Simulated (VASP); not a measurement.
# CoO (R3m) in VASP: further runs

CoO is run at these levels: PBEsol; tasks: single point.

All numbers are computed with VASP 6.6.1; they aren't measurements. Logs are shortened: lines on timing, memory, paths and dates and some standing lists are left out, and cuts for length are marked.

## 1. The cell of the first run

Symmetry: R3m, No. 160, trigonal system. The conventional cell has a = 3.204 Å, b = 3.204 Å, c = 7.699 Å, α = 90.00°, β = 90.00°, γ = 120.00°. Co (site symmetry 3m) has 4 O at 1.91 to 1.96 Å within 2.5 Å. Within 2.5 Å of O (site symmetry 3m) lie 4 Co at 1.91 to 1.96 Å.

## 2. Single point, PBEsol, collinear spin, antiferromagnetic start

File INCAR:

```
SYSTEM = CoO
ALGO     = Normal         ! electronic algorithm
EDIFF    = 1E-6           ! SCF threshold, eV
ENCUT    = 520            ! plane-wave cutoff, eV
GGA      = PS             ! functional
ISIF     = 2              ! what is computed and relaxed
ISMEAR   = 0              ! smearing method
ISPIN    = 2              ! spin polarisation
LASPH    = .True.         ! aspherical terms in the spheres
LCHARG   = .True.         ! write CHGCAR
LELF     = .True.         ! ELF
LMAXMIX  = 4              ! l up to which the mixer works
LORBIT   = 11             ! projections on sites
LREAL    = .False.        ! projectors in reciprocal space
LVHAR    = .True.       
LWAVE    = .False.        ! write WAVECAR
MAGMOM   = -2.22 2.22 -0.17 0.17 ! initial moments
NBANDS   = 27             ! bands
NELM     = 150            ! most SCF steps
PREC     = Accurate       ! precision mode
SIGMA    = 0.1            ! smearing width, eV
```

File KPOINTS:

```
k-points
0
Gamma
  1 1 1
  0 0 0
```

File POSCAR:

```
CoO
1.0
    1.6022198417      0.9250420569      5.1329417806
   -1.6022198417      0.9250420569      5.1329417806
    0.0000000000     -1.8500841138      5.1329417806
Co O
2 2
Direct
    0.9994877300      0.9994877300      0.9994877300
    0.4994905900      0.4994905900      0.4994905900
    0.3754955300      0.3754955300      0.3754955300
    0.8755255000      0.8755255000      0.8755255000
```

Potentials or basis: VASP PAW PBE potentials, release 64 (Co, O).

Run with:

```bash
cat potpaw_PBE.64/Co/POTCAR potpaw_PBE.64/O/POTCAR > POTCAR
mpirun -np 1 vasp_gam > vasp.out
```

OUTCAR:

```text
SYSTEM = CoO
   EDIFF = 1E-6
   ENCUT = 520
   GGA = PS
   ISIF = 2
   ISMEAR = 0
   ISPIN = 2
   LASPH = .True.
   LORBIT = 11
   LREAL = .False.
   NELM = 150
   PREC = Accurate

 ion  position               nearest neighbor table
   1  0.999  0.999  0.999-   4 1.91   3 1.96   3 1.96   3 1.96
   2  0.499  0.499  0.499-   3 1.91   4 1.96   4 1.96   4 1.96
   3  0.375  0.375  0.375-   2 1.91   1 1.96   1 1.96   1 1.96
   4  0.876  0.876  0.876-   1 1.91   2 1.96   2 1.96   2 1.96

  LATTYP: Found a trigonal (rhomboedric) cell.
 ALAT       =     5.4561802162
 COS(alpha) =     0.8275366594

  Lattice vectors:

 A1 = (   1.6022198417,   0.9250420569,   5.1329417806)
 A2 = (  -1.6022198417,   0.9250420569,   5.1329417806)
 A3 = (   0.0000000000,  -1.8500841138,   5.1329417806)

Analysis of symmetry for initial positions (statically):
=====================================================================
 Subroutine PRICEL returns:
 Original cell was already a primitive cell.

 Routine SETGRP: Setting up the symmetry group for a
 trigonal (rhombohedral) supercell.

 Subroutine GETGRP returns: Found  6 space group operations
 (whereof  6 operations were pure point group operations)
 out of a pool of 12 trial point group operations.

The static configuration has the point symmetry C_3v.

Analysis of symmetry for dynamics (positions and initial velocities):
=====================================================================
 Subroutine PRICEL returns:
 Original cell was already a primitive cell.

 Routine SETGRP: Setting up the symmetry group for a
 trigonal (rhombohedral) supercell.

 Subroutine GETGRP returns: Found  6 space group operations
 (whereof  6 operations were pure point group operations)
 out of a pool of 12 trial point group operations.

The dynamic configuration has the point symmetry C_3v.

Analysis of structural, dynamic, and magnetic symmetry:
=====================================================================
 Subroutine PRICEL returns:
 Original cell was already a primitive cell.

 Routine SETGRP: Setting up the symmetry group for a
 trigonal (rhombohedral) supercell.

 Subroutine GETGRP returns: Found  6 space group operations
 (whereof  6 operations were pure point group operations)
 out of a pool of 12 trial point group operations.

The overall configuration has the point symmetry C_3v.

 Subroutine INISYM returns: Found  6 space group operations
 (whereof  6 operations are pure point group operations),
 and found     1 'primitive' translations

----------------------------------------------------------------------------------------

                                     Primitive cell

  volume of cell :      45.6458

  direct lattice vectors                    reciprocal lattice vectors
     1.602219842  0.925042057  5.132941781     0.312067038  0.180171988  0.064940018
    -1.602219842  0.925042057  5.132941781    -0.312067038  0.180171988  0.064940018
     0.000000000 -1.850084114  5.132941781     0.000000000 -0.360343977  0.064940018

  length of vectors
     5.456180216  5.456180216  5.456180216     0.366148860  0.366148860  0.366148860

  position of ions in fractional coordinates (direct lattice)
     0.999487730  0.999487730  0.999487730
     0.499490590  0.499490590  0.499490590
     0.375495530  0.375495530  0.375495530
     0.875525500  0.875525500  0.875525500

  ion indices of the primitive-cell ions
   primitive index   ion index
                 1           1
                 2           2
                 3           3
                 4           4

----------------------------------------------------------------------------------------

 KPOINTS: k-points

Automatic generation of k-mesh.
 Grid dimensions read from file:
 generate k-points for:    1    1    1

 Generating k-lattice:

  Cartesian coordinates                     Fractional coordinates (reciprocal lattice)
     0.312067038  0.180171988  0.064940018     1.000000000  0.000000000  0.000000000
    -0.312067038  0.180171988  0.064940018     0.000000000  1.000000000  0.000000000
     0.000000000 -0.360343977  0.064940018     0.000000000  0.000000000  1.000000000

  Length of vectors
     0.366148860  0.366148860  0.366148860

  Shift w.r.t. Gamma in fractional coordinates (k-lattice)
     0.000000000  0.000000000  0.000000000

 Subroutine IBZKPT returns following result:
 ===========================================

 Found      1 irreducible k-points:

 Following reciprocal coordinates:
            Coordinates               Weight
  0.000000  0.000000  0.000000      1.000000
   k-points           NKPTS =      1   k-points in BZ     NKDIM =      1   number of bands    NBANDS=     27
   number of dos      NEDOS =    301   number of ions     NIONS =      4
   total plane-waves  NPLWV =  74088
   dimension x,y,z NGX =    42 NGY =   42 NGZ =   42
   dimension x,y,z NGXF=    84 NGYF=   84 NGZF=   84
   ions per type =               2   2
   NGX,Y,Z   is equivalent  to a cutoff of  12.80, 12.80, 12.80 a.u.
   NGXF,Y,Z  is equivalent  to a cutoff of  25.59, 25.59, 25.59 a.u.
 SYSTEM =  CoO
   PREC   = accura    normal or accurate (medium, high low for compatibility)
   ISTART =      0    job   : 0-new  1-cont  2-samecut
   ICHARG =      2    charge: 1-file 2-atom 10-const
   ISPIN  =      2    spin polarized calculation?
   LNONCOLLINEAR =      F non collinear calculations
   LSORBIT =      F    spin-orbit coupling
   LASPH  =      T    aspherical Exc in radial PAW
   ENCUT  =  520.0 eV  38.22 Ry    6.18 a.u.  10.14 10.14 10.14*2*pi/ulx,y,z
   NELM   =    150;   NELMIN=  2; NELMDL= -5     # of ELM steps
   EDIFF  = 0.1E-05   stopping-criterion for ELM
   LREAL  =      F    real-space projection
   EDIFFG = 0.1E-04   stopping-criterion for IOM
   NSW    =      0    number of steps for IOM
   IBRION =     -1    ionic relax: 0-MD 1-quasi-New 2-CG
   NFREE  =      0    steps in history (QN), initial steepest desc. (CG)
   ISIF   =      2    stress and relaxation
   ISYM   =      2    0-nonsym 1-usesym 2-fastsym
   POTIM  = 0.5000    time-step for ionic-motion
   TEBEG  =    0.0;   TEEND  =   0.0 temperature during run
   PSTRESS=    0.0 pullay stress
   NELECT =      30.0000    total number of electrons
   NUPDOWN=      -1.0000    fix difference up-down
   EMIN   =  10.00;   EMAX   =-10.00  energy-range for DOS
   EFERMI =   0.00;   METHOD = LEGACY
   ISMEAR =     0;   SIGMA  =   0.10  broadening in eV -4-tet -1-fermi 0-gaus
   EFERMI_NEDOS =   21; number of points for ismear=-14 and -15
   IALGO  =     38    algorithm
   IMIX   =      4    mixing-type and parameters
     AMIX     =   0.40;   BMIX     =  1.00
     AMIX_MAG =   1.60;   BMIX_MAG =  1.00
  volume/ion in A,a.u.               =      11.41        77.01
  Fermi-wavevector in a.u.,A,eV,Ry     =   1.423360  2.689761 27.564786  2.025955
  Thomas-Fermi vector in A             =   2.543966
   LORBIT       =     11    0 simple, 1 ext, 2 COOP (PROOUT), +10 PAW based schemes
   GGA     = PS    functional components
   LHFCALC =     F    Hartree Fock is set to
   AEXX    =    0.0000 exact exchange contribution
   IVDW    =     0    specifies the selected vdW correction
   LEPSILON=     F    determine dielectric tensor
   LRPA    =     F    only Hartree local field effects (RPA)
 spin polarized calculation
 Gauss-broadening in eV      SIGMA  =   0.10
  energy-cutoff  :      520.00
  volume of cell :       45.65
 maximum number of plane-waves:       607
 NGX is ok and might be reduce to    42
   NGX = 21   NGY = 21   NGZ = 21

 number of electron      30.0000004 magnetization      -0.0001947

 number of electron      30.0000004 magnetization       0.0029624

 Free energy of the ion-electron system (eV)
  ---------------------------------------------------
  ext. energy  EPLUGINS =         0.00000000
  ---------------------------------------------------
  free energy    TOTEN  =       -25.08069726 eV

  energy without entropy =      -24.95798460  energy(sigma->0) =      -25.01934093

 E-fermi :   6.2213     XC(G=0): -11.4122

 val. band max:        6.1536119206   @ k =   0.0000   0.0000   0.0000
 cond. band min:       6.2509453799   @ k =   0.0000   0.0000   0.0000
 fundamental gap:      0.0973334593
 Fermi energy:         6.2212838220

 spin component 1

 k-point     1 :       0.0000    0.0000    0.0000
  band No.  band energies     occupation
      1     -13.9643      1.00000
      2     -12.9671      1.00000
      3      -0.9504      1.00000
      4       0.1127      1.00000
      5       0.1127      1.00000
      6       0.3736      1.00000
      7       1.1788      1.00000
      8       1.1788      1.00000
      9       4.6038      1.00000
     10       4.6038      1.00000
     11       4.8922      1.00000
     12       5.5314      1.00000
     13       5.5314      1.00000
     14       6.1530      0.83277
     15       6.1530      0.83277
     16       6.2509      0.33743
     17       8.0239      0.00000
     18       8.2443      0.00000
     19       8.2443      0.00000
     20      11.8092      0.00000
     21      13.4702      0.00000
     22      19.5838      0.00000
     23      19.5838      0.00000
     24      20.1229      0.00000
     25      20.1229      0.00000
     26      20.7107      0.00000
     27      23.2457      0.00000
 Fermi energy:         6.2212838220

 spin component 2

 k-point     1 :       0.0000    0.0000    0.0000
  band No.  band energies     occupation
      1     -13.9651      1.00000
      2     -12.9652      1.00000
      3      -0.9504      1.00000
      4       0.1109      1.00000
      5       0.1109      1.00000
      6       0.3739      1.00000
      7       1.1819      1.00000
      8       1.1819      1.00000
      9       4.6042      1.00000
     10       4.6042      1.00000
     11       4.8934      1.00000
     12       5.5333      1.00000
     13       5.5333      1.00000
     14       6.1536      0.83072
     15       6.1536      0.83072
     16       6.2513      0.33558
     17       8.0246      0.00000
     18       8.2459      0.00000
     19       8.2459      0.00000
     20      11.8095      0.00000
     21      13.4704      0.00000
     22      19.5841      0.00000
     23      19.5841      0.00000
     24      20.1233      0.00000
     25      20.1233      0.00000
     26      20.7108      0.00000
     27      23.2457      0.00000

------------------------ aborting loop because EDIFF is reached ----------------------------------------

  FORCE on cell =-STRESS in cart. coord.  units (eV):
  Direction    XX          YY          ZZ          XY          YZ          ZX
  --------------------------------------------------------------------------------------
  -------------------------------------------------------------------------------------
  Total       -0.5469474     -0.5469474     -2.8410783      0.0000000      0.0000000      0.0000000
  in kB      -19.1979549    -19.1979549    -99.7223750      0.0000000      0.0000000      0.0000000
  external PRESSURE =     -46.0394283 kB  Pullay stress =       0.0000000 kB

 VOLUME and BASIS-vectors are now :
 -----------------------------------------------------------------------------
  energy-cutoff  :      520.00
  volume of cell :       45.65
      direct lattice vectors                 reciprocal lattice vectors
     1.602219842  0.925042057  5.132941781     0.312067038  0.180171988  0.064940018
    -1.602219842  0.925042057  5.132941781    -0.312067038  0.180171988  0.064940018
     0.000000000 -1.850084114  5.132941781     0.000000000 -0.360343977  0.064940018

 POSITION                                       TOTAL-FORCE (eV/Angst)
 -----------------------------------------------------------------------------------
      0.00000      0.00000     15.39094         0.000000     -0.000000     -2.427789
      0.00000      0.00000      7.69157         0.000000      0.000000     -2.430649
      0.00000      0.00000      5.78219         0.000000      0.000000      2.431610
      0.00000      0.00000     13.48206         0.000000      0.000000      2.426828
 -----------------------------------------------------------------------------------
    total drift:                                0.000000     -0.000000     -0.000301

  FREE ENERGIE OF THE ION-ELECTRON SYSTEM (eV)
  ---------------------------------------------------
  free  energy   TOTEN  =       -25.0806972563 eV

  energy  without entropy=      -24.9579846038  energy(sigma->0) =      -25.01934093

 total charge

# of ion       s       p       d       tot
------------------------------------------
    1        0.344   0.278   7.451   8.073
    2        0.344   0.278   7.450   8.072
    3        1.542   3.428   0.000   4.971
    4        1.542   3.429   0.000   4.971
--------------------------------------------------
tot          3.773   7.414  14.901  26.087

 magnetization (x)

# of ion       s       p       d       tot
------------------------------------------
    1       -0.008  -0.031  -1.704  -1.743
    2        0.009   0.031   1.707   1.746
    3       -0.012  -0.421   0.000  -0.434
    4        0.013   0.422   0.000   0.435
--------------------------------------------------
tot          0.001   0.001   0.003   0.005
```

Run time: 64 s. Hardware: 1 thread of Intel Xeon 8259CL, shared host; peak memory 0.3 GiB.

What came out:

```yaml
Free_energy: -25.0807 eV
Pressure: -4.6 GPa
Largest_force: 2.432 eV/Å
Net_moment: 0.00 μB per cell
Site_moments: Co -1.74, +1.75; O -0.43, +0.43 μB
Valence_electrons_inside_the_program's_atomic_spheres: Co 8.07; O 4.97
```

Forces on the atoms (eV/Å):
```
Co   0.000  0.000 -2.428
Co   0.000  0.000 -2.431
O    0.000  0.000  2.432
O    0.000  0.000  2.427
```

Caveat: the k points lie up to 2.30 Å⁻¹ apart; the PAW data sets were made with another functional, which shifts forces and pressure a little; semilocal functionals often make such compounds metallic where correlation or magnetic order opens a gap, which also shifts bond lengths.

## 3. Single point, PBEsol, collinear spin, antiferromagnetic start

File INCAR:

```
SYSTEM = CoO
ALGO = Normal
EDIFF = 1E-7
ENCUT = 520
GGA = PS
ISIF = 2
ISMEAR = 0
ISPIN = 2
LASPH = .TRUE.
LCHARG = .FALSE.
LMAXMIX = 4
LORBIT = 11
LREAL = .FALSE.
LWAVE = .FALSE.
MAGMOM = -2.22 2.22 -0.17 0.17
NBANDS = 27
NELM = 150
PREC = Accurate
SIGMA = 0.1
```

File KPOINTS:

```
k-points
0
G
  3 3 3
  0 0 0
```

POSCAR is that of step 2.

Potentials or basis: VASP PAW PBE potentials, release 64 (Co, O).

Run with:

```bash
cat potpaw_PBE.64/Co/POTCAR potpaw_PBE.64/O/POTCAR > POTCAR
mpirun -np 1 vasp_std > vasp.out
```

Run time: 2.1 min. Hardware: 1 thread of Intel Xeon 8259CL, shared host; peak memory 0.31 GiB.

The run converged. Its results:

* Free energy: -28.6137 eV
* Pressure: -9.9 GPa
* Largest force: 0.117 eV/Å
* Net moment: 0.00 μB per cell
* Site moments: Co -2.21, +2.21; O -0.18, +0.18 μB
* Valence electrons inside the program's atomic spheres: Co 8.02; O 4.96

Forces in eV/Å, atoms in the order of the input:
```
Co   0.000  0.000 -0.112
Co   0.000  0.000 -0.115
O    0.000  0.000  0.117
O    0.000  0.000  0.110
```

Stress tensor (GPa, compression positive):
```
-10.35   0.00   0.00
  0.00 -10.35   0.00
  0.00   0.00  -8.98
```

Levels at points of the mesh, in eV from the Fermi level:
Spin up:
```
           k point  band 13  band 14  band 15  band 16  band 17  band 18
(0.00, 0.00, 0.00)    -1.04    -0.30    -0.30    -0.01     1.51     1.77
```
Spin down:
```
           k point  band 13  band 14  band 15  band 16  band 17  band 18
(0.00, 0.00, 0.00)    -1.04    -0.30    -0.30    -0.01     1.51     1.77
```

Caveat: the k points lie up to 0.77 Å⁻¹ apart; the PAW data sets were made with another functional, which shifts forces and pressure a little; semilocal functionals often make such compounds metallic where correlation or magnetic order opens a gap, which also shifts bond lengths.

## 4. Single point, PBEsol, collinear spin, antiferromagnetic start

File INCAR:

```
PREC = Accurate
ENCUT = 520
EDIFF = 1E-6
ISMEAR = 0
SIGMA = 0.1
LREAL = False
LASPH = True
NELM = 150
ALGO = Normal
ISIF = 2
LWAVE = False
LCHARG = False
ISPIN = 2
MAGMOM = -2.22 2.22 -0.17 0.17
LORBIT = 11
LMAXMIX = 4
GGA = PS
NBANDS = 27
```

File KPOINTS:

```
regular mesh
0
Gamma
  6 6 6
```

POSCAR is that of step 3.

Run with:

```bash
cat potpaw_PBE.64/Co/POTCAR potpaw_PBE.64/O/POTCAR > POTCAR
mpirun -np 1 vasp_std > vasp.out
```

Wall time 9.5 min (1 thread of Intel Xeon 8259CL, shared host); peak memory 0.35 GiB.

The run converged. Its results:

| Property | Result |
| --- | --- |
| Free energy | -28.5699 eV |
| Pressure | -10.1 GPa |
| Largest force | 0.099 eV/Å |
| Band gap on the k mesh | zero (filled and empty bands overlap) |
| Net moment | 0.00 μB per cell |
| Site moments | Co -2.16, +2.16; O -0.15, +0.15 μB |
| Valence electrons inside the program's atomic spheres | Co 8.02; O 4.96 |

Forces in eV/Å, atoms in the order of the input:
```
Co   0.000  0.000 -0.094
Co   0.000  0.000 -0.098
O    0.000  0.000  0.099
O    0.000  0.000  0.093
```

Stress tensor (GPa, compression positive):
```
 -9.41   0.00   0.00
  0.00  -9.41   0.00
  0.00   0.00 -11.37
```

Levels at points of the mesh, in eV from the Fermi level:
Spin up:
```
           k point  band 11  band 12  band 13  band 14  band 15  band 16  band 17  band 18  band 19  band 20
(0.00, 0.00, 0.00)    -1.84    -0.95    -0.95    -0.20    -0.20     0.06     1.55     1.86     1.86     5.56
(0.50, 0.00, 0.00)    -2.05    -1.88    -1.41    -0.31    -0.19     0.06     0.50     0.97     5.74     5.88
(0.50, 0.50, 0.00)    -2.03    -1.70    -1.46    -0.47    -0.41     0.04     0.79     1.06     5.35     5.61
(0.50, 0.50, 0.50)    -1.35    -1.17    -1.17     0.10     0.10     0.75     1.82     1.82     2.49     2.87
```
Spin down:
```tsv
k point	band 13	band 14	band 15	band 16	band 17	band 18
(0.00, 0.00, 0.00)	-0.95	-0.20	-0.20	0.06	1.55	1.86
(0.50, 0.00, 0.00)	-1.41	-0.31	-0.19	0.06	0.50	0.97
(0.50, 0.50, 0.00)	-1.46	-0.47	-0.41	0.05	0.79	1.06
(0.50, 0.50, 0.50)	-1.17	0.10	0.10	0.75	1.82	1.82
```

Caveat: the k points lie up to 0.38 Å⁻¹ apart; the PAW data sets were made with another functional, which shifts forces and pressure a little; semilocal functionals often make such compounds metallic where correlation or magnetic order opens a gap, which also shifts bond lengths.

## 5. Summary

```csv
k mesh,pressure (GPa),moment (μB),largest force (eV/Å)
1 × 1 × 1,-4.6,0.00,2.43
3 × 3 × 3,-9.9,0.00,0.12
6 × 6 × 6,-10.1,0.00,0.10
```

Alike in all rows: task single point; level PBEsol; potentials or basis VASP PAW PBE potentials, release 64 (Co, O); spin collinear, antiferromagnetic start; cell as given; cutoff (eV) 520; smearing gaussian 0.1 eV.

Caveats: all runs use coarse meshes; the PAW data sets were made with another functional, which shifts forces and pressure a little; semilocal functionals often make such compounds metallic where correlation or magnetic order opens a gap, which also shifts bond lengths.

Total energies depend on the potentials used, so only differences within one code and one set of settings carry meaning.
